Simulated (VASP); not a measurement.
# Zr3O (P6_322) in VASP: single point with PBEsol

Aim: the single point of Zr3O with PBEsol.

All numbers are computed with VASP 6.6.1; they aren't measurements. Logs are shortened: lines on timing, memory, paths and dates and some standing lists are left out, and cuts for length are marked.

## 1. The cell of the first run

It takes space group P6_322 (No. 182, hexagonal). The conventional cell has a = 5.584 Å, b = 5.584 Å, c = 5.156 Å, α = 90.00°, β = 90.00°, γ = 120.00°. Zr (site symmetry 2) has 2 O at 2.25 Å within 3.0 Å. Zr (site symmetry 2) has 2 O at 2.25 Å within 3.0 Å. O (site symmetry 32) has 6 Zr at 2.25 Å within 3.0 Å.

## 2. Single point, PBEsol

The input, INCAR:

```
PREC     = Accurate       # precision mode
ENCUT    = 600            # plane-wave cutoff, eV
EDIFF    = 1E-6           # SCF threshold, eV
ISMEAR   = 0              # smearing method
SIGMA    = 0.1            # smearing width, eV
LREAL    = False          # projectors in reciprocal space
LASPH    = True           # aspherical terms in the spheres
NELM     = 120            # most SCF steps
ALGO     = Normal         # electronic algorithm
ISIF     = 2              # what is computed and relaxed
LWAVE    = False          # write WAVECAR
LCHARG   = False          # write CHGCAR
GGA      = PS             # functional
NBANDS   = 98             # bands
GGA_COMPAT= False        
KPAR     = 4
```

The input, KPOINTS:

```
regular mesh
0
Gamma
  8 8 8
```

The input, POSCAR:

```
Zr3O
1.0
   -2.7918015602      4.8355421468      0.0000000000
   -5.5836031203      0.0000000000      5.1560071130
    2.7918015601      4.8355421469      5.1560071130
Zr O
12 4
Direct
    0.4105667314      0.2500000000      0.2500000000
    0.9105667314      0.7500000000      0.7500000000
    0.3394332686      0.0000000000      0.0000000000
    0.8394332686      0.5000000000      0.5000000000
    0.8302833657      0.1697166343      0.8302833657
    0.3302833657      0.6697166343      0.3302833657
    0.4197166343      0.9197166343      0.5802833657
    0.9197166343      0.4197166343      0.0802833657
    0.9197166343      0.0802833657      0.4197166343
    0.4197166343      0.5802833657      0.9197166343
    0.8302833657      0.8302833657      0.1697166343
    0.3302833657      0.3302833657      0.6697166343
    0.6250000000      0.0416666667      0.7083333333
    0.1250000000      0.5416666667      0.2083333333
    0.3750000000      0.9583333333      0.2916666667
    0.8750000000      0.4583333333      0.7916666667
```

Potentials or basis: VASP PAW PBE potentials, release 64 (Zr_sv, O).

Started as:

```sh
$ cat potpaw_PBE.64/Zr_sv/POTCAR potpaw_PBE.64/O/POTCAR > POTCAR
$ mpirun -np 4 vasp_std > vasp.out
```

OUTCAR:

```text
PREC = Accurate
   ENCUT = 600
   EDIFF = 1E-6
   ISMEAR = 0
   LREAL = False
   LASPH = True
   NELM = 120
   ISIF = 2
   GGA = PS

 ion  position               nearest neighbor table
   1  0.411  0.250  0.250-  14 2.25  15 2.25   4 3.14   3 3.14   8 3.19   7 3.19  10 3.19   9 3.19
                            11 3.20   5 3.20   6 3.20  12 3.20   9 3.28   8 3.28
   2  0.911  0.750  0.750-  13 2.25  16 2.25   3 3.14   4 3.14   7 3.19   8 3.19   9 3.19  10 3.19
                            12 3.20   5 3.20   6 3.20  11 3.20  10 3.28   7 3.28
   3  0.339  0.000  0.000-  13 2.25  15 2.25   2 3.14   1 3.14  11 3.19  12 3.19   6 3.19   5 3.19
                             8 3.20   9 3.20  10 3.20   7 3.20   5 3.28  11 3.28
   4  0.839  0.500  0.500-  14 2.25  16 2.25   1 3.14   2 3.14  12 3.19  11 3.19   5 3.19   6 3.19
                             7 3.20   9 3.20  10 3.20   8 3.20   6 3.28  12 3.28
   5  0.830  0.170  0.830-  16 2.25  13 2.25  10 3.14   9 3.14  12 3.19   4 3.19  12 3.19   3 3.19
                             7 3.20   1 3.20   2 3.20   8 3.20   3 3.28  11 3.28
   6  0.330  0.670  0.330-  15 2.25  14 2.25   9 3.14  10 3.14  11 3.19   3 3.19  11 3.19   4 3.19
                             8 3.20   1 3.20   2 3.20   7 3.20   4 3.28  12 3.28
   7  0.420  0.920  0.580-  15 2.25  13 2.25  11 3.14  12 3.14   2 3.19   9 3.19   1 3.19   9 3.19
                             4 3.20   5 3.20   3 3.20   6 3.20  10 3.28   2 3.28
   8  0.920  0.420  0.080-  16 2.25  14 2.25  11 3.14  12 3.14   1 3.19  10 3.19   2 3.19  10 3.19
                             3 3.20   6 3.20   4 3.20   5 3.20   9 3.28   1 3.28
   9  0.920  0.080  0.420-  13 2.25  15 2.25   6 3.14   5 3.14   7 3.19   2 3.19   7 3.19   1 3.19
                            12 3.20   4 3.20   3 3.20  11 3.20   1 3.28   8 3.28
  10  0.420  0.580  0.920-  14 2.25  16 2.25   5 3.14   6 3.14   8 3.19   1 3.19   8 3.19   2 3.19
                            11 3.20   4 3.20   3 3.20  12 3.20   2 3.28   7 3.28
  11  0.830  0.830  0.170-  14 2.25  15 2.25   7 3.14   8 3.14   3 3.19   6 3.19   4 3.19   6 3.19
                             1 3.20  10 3.20   2 3.20   9 3.20   5 3.28   3 3.28
  12  0.330  0.330  0.670-  13 2.25  16 2.25   7 3.14   8 3.14   4 3.19   5 3.19   3 3.19   5 3.19
                             2 3.20   9 3.20   1 3.20  10 3.20   6 3.28   4 3.28
  13  0.625  0.042  0.708-  12 2.25   9 2.25   5 2.25   7 2.25   2 2.25   3 2.25
  14  0.125  0.542  0.208-  11 2.25  10 2.25   6 2.25   8 2.25   1 2.25   4 2.25
  15  0.375  0.958  0.292-   6 2.25   7 2.25  11 2.25   9 2.25   1 2.25   3 2.25
  16  0.875  0.458  0.792-   5 2.25   8 2.25  12 2.25  10 2.25   2 2.25   4 2.25

  LATTYP: Found a body centered orthorhombic cell.
 ALAT       =     5.5836031203
 B/A-ratio  =     1.7320508076
 C/A-ratio  =     1.8468386817

  Lattice vectors:

 A1 = (   5.5836031203,   0.0000000000,  -5.1560071130)
 A2 = (  -5.5836031203,  -0.0000000001,  -5.1560071130)
 A3 = (   2.7918015601,   4.8355421469,   5.1560071130)

Analysis of symmetry for initial positions (statically):
=====================================================================
 Subroutine PRICEL returns following result:

  LATTYP: Found a hexagonal cell.
[... 175 lines left out ...]
   IMIX   =      4    mixing-type and parameters
     AMIX     =   0.40;   BMIX     =  1.00
     AMIX_MAG =   1.60;   BMIX_MAG =  1.00
  volume/ion in A,a.u.               =      17.40       117.43
  Fermi-wavevector in a.u.,A,eV,Ry     =   1.383386  2.614221 26.038259  1.913758
  Thomas-Fermi vector in A             =   2.507989
   LORBIT       =      0    0 simple, 1 ext, 2 COOP (PROOUT), +10 PAW based schemes
   GGA     = PS    functional components
   LHFCALC =     F    Hartree Fock is set to
   AEXX    =    0.0000 exact exchange contribution
   IVDW    =     0    specifies the selected vdW correction
   LEPSILON=     F    determine dielectric tensor
   LRPA    =     F    only Hartree local field effects (RPA)
 non-spin polarized calculation
 Gauss-broadening in eV      SIGMA  =   0.10
  energy-cutoff  :      600.00
  volume of cell :      278.42
 maximum number of plane-waves:      9329
 NGX is ok and might be reduce to    48
   NGX = 23   NGY = 31   NGZ = 31

 number of electron     168.0000000 magnetization

 Free energy of the ion-electron system (eV)
  ---------------------------------------------------
  ext. energy  EPLUGINS =         0.00000000
  ---------------------------------------------------
  free energy    TOTEN  =      -153.39966849 eV

  energy without entropy =     -153.33849404  energy(sigma->0) =     -153.36908127

 E-fermi :   9.7581     XC(G=0): -11.7777

 val. band max:        9.7573744191   @ k =   0.2500   0.3750  -0.0000
 cond. band min:       9.7606220130   @ k =  -0.1250   0.3750   0.3750
 fundamental gap:      0.0032475940
 Fermi energy:         9.7580989034

 k-point     1 :       0.0000    0.0000    0.0000
  band No.  band energies     occupation
      1     -38.9598      2.00000
      2     -38.8236      2.00000
      3     -38.8236      2.00000
      4     -38.8103      2.00000
      5     -38.8103      2.00000
      6     -38.7914      2.00000
[... 2365 lines left out ...]
     95      11.4234      0.00000
     96      11.7493      0.00000

 [... further k-points ...]

 [bands above 96 left out]

------------------------ aborting loop because EDIFF is reached ----------------------------------------

  FORCE on cell =-STRESS in cart. coord.  units (eV):
  Direction    XX          YY          ZZ          XY          YZ          ZX
  --------------------------------------------------------------------------------------
  -------------------------------------------------------------------------------------
  Total        0.3164677      0.3046475      0.3182932      0.0102367      0.0000000      0.0000000
  in kB        1.8211127      1.7530929      1.8316174      0.0589069      0.0000000      0.0000000
  external PRESSURE =       1.8019410 kB  Pullay stress =       0.0000000 kB

 VOLUME and BASIS-vectors are now :
 -----------------------------------------------------------------------------
  energy-cutoff  :      600.00
  volume of cell :      278.42
      direct lattice vectors                 reciprocal lattice vectors
    -2.791801560  4.835542147  0.000000000    -0.089547912  0.155101533 -0.096974265
    -5.583603120  0.000000000  5.156007113    -0.089547912 -0.051700511  0.096974265
     2.791801560  4.835542147  5.156007113     0.089547912  0.051700511  0.096974265

 POSITION                                       TOTAL-FORCE (eV/Angst)
 -----------------------------------------------------------------------------------
     -1.84417      3.19420      2.57800        -0.003768      0.006527      0.000000
     -4.63597      8.02974      7.73401        -0.003768      0.006527      0.000000
     -0.94763      1.64134      0.00000         0.003768     -0.006527      0.000000
     -3.73943      6.47689      5.15601         0.003768     -0.006527      0.000000
     -0.94763      8.02974      5.15601         0.003985      0.006037      0.000606
     -3.73943      3.19420      5.15601         0.003985      0.006037      0.000606
[... 8 lines left out ...]
     -5.58360      3.22369      6.44501        -0.000407     -0.000235      0.000000
     -2.79180      8.05924      6.44501        -0.000407     -0.000235      0.000000
 -----------------------------------------------------------------------------------
    total drift:                               -0.000001     -0.000001     -0.000000

  FREE ENERGIE OF THE ION-ELECTRON SYSTEM (eV)
  ---------------------------------------------------
  free  energy   TOTEN  =      -153.3996684932 eV

  energy  without entropy=     -153.3384940417  energy(sigma->0) =     -153.36908127
```

OSZICAR:

```text
N       E                     dE             d eps       ncg     rms          rms(c)
DAV:   1     0.210339554399E+04    0.21034E+04   -0.97739E+04 18620   0.194E+03
DAV:   2     0.557181260681E+02   -0.20477E+04   -0.20007E+04 20686   0.561E+02
DAV:   3    -0.144762234222E+03   -0.20048E+03   -0.19590E+03 28388   0.141E+02
DAV:   4    -0.163067888142E+03   -0.18306E+02   -0.18117E+02 27920   0.355E+01
DAV:   5    -0.164586714071E+03   -0.15188E+01   -0.15165E+01 26120   0.796E+00    0.503E+01
DAV:   6    -0.154116398829E+03    0.10470E+02   -0.57018E+01 24904   0.226E+01    0.226E+01
DAV:   7    -0.153415253480E+03    0.70115E+00   -0.83674E+00 23472   0.823E+00    0.763E+00
DAV:   8    -0.153390020557E+03    0.25233E-01   -0.77983E-01 25136   0.264E+00    0.199E+00
DAV:   9    -0.153400355973E+03   -0.10335E-01   -0.12384E-01 24312   0.141E+00    0.375E-01
DAV:  10    -0.153399829533E+03    0.52644E-03   -0.10008E-02 24336   0.322E-01    0.644E-02
DAV:  11    -0.153399678649E+03    0.15088E-03   -0.55577E-04 25216   0.890E-02    0.360E-02
DAV:  12    -0.153399668502E+03    0.10147E-04   -0.77604E-05 27416   0.358E-02    0.762E-03
DAV:  13    -0.153399668493E+03    0.85383E-08   -0.73633E-06 21408   0.100E-02
   1 F= -.15339967E+03 E0= -.15336908E+03  d E =-.611745E-01
```

stdout:

```text
POSCAR found type information on POSCAR ZrO
 POSCAR found :  2 types and      16 ions
 scaLAPACK will be used
 -----------------------------------------------------------------------------
|                                                                             |
|                                                                             |
|     You enforced a specific xc type in the INCAR file but a different       |
|     I HOPE YOU KNOW WHAT YOU ARE DOING!                                     |
|                                                                             |
 -----------------------------------------------------------------------------

 LDA part: xc-table for (Slater+PW92), standard interpolation
 POSCAR, INCAR and KPOINTS ok, starting setup
 FFT: planning ... GRIDC
 FFT: planning ... GRID_SOFT
 FFT: planning ... GRID
 WAVECAR not read
 entering main loop
```

Wall time 11 min (4 MPI ranks of Intel Xeon 6975P-C (Granite Rapids), shared host); peak memory 1.9 GiB.

What came out:

* Free energy: -153.3997 eV
* Pressure: 0.2 GPa
* Largest force: 0.008 eV/Å
* Band gap on the k mesh: zero (bands 84 and 85 overlap by 0.34 eV)

Forces in eV/Å, atoms in the order of the input:
```
Zr  -0.004  0.007  0.000
Zr  -0.004  0.007  0.000
Zr   0.004 -0.007  0.000
Zr   0.004 -0.007  0.000
Zr   0.004  0.006  0.001
Zr   0.004  0.006  0.001
Zr   0.007  0.000 -0.001
Zr   0.007  0.000 -0.001
Zr  -0.004 -0.006  0.001
Zr  -0.004 -0.006  0.001
Zr  -0.007  0.000 -0.001
Zr  -0.007  0.000 -0.001
O    0.000  0.000  0.000
O    0.000  0.000  0.000
O    0.000  0.000  0.000
O    0.000  0.000  0.000
```

Caveat: the PAW data sets were made with another functional, which shifts forces and pressure a little.
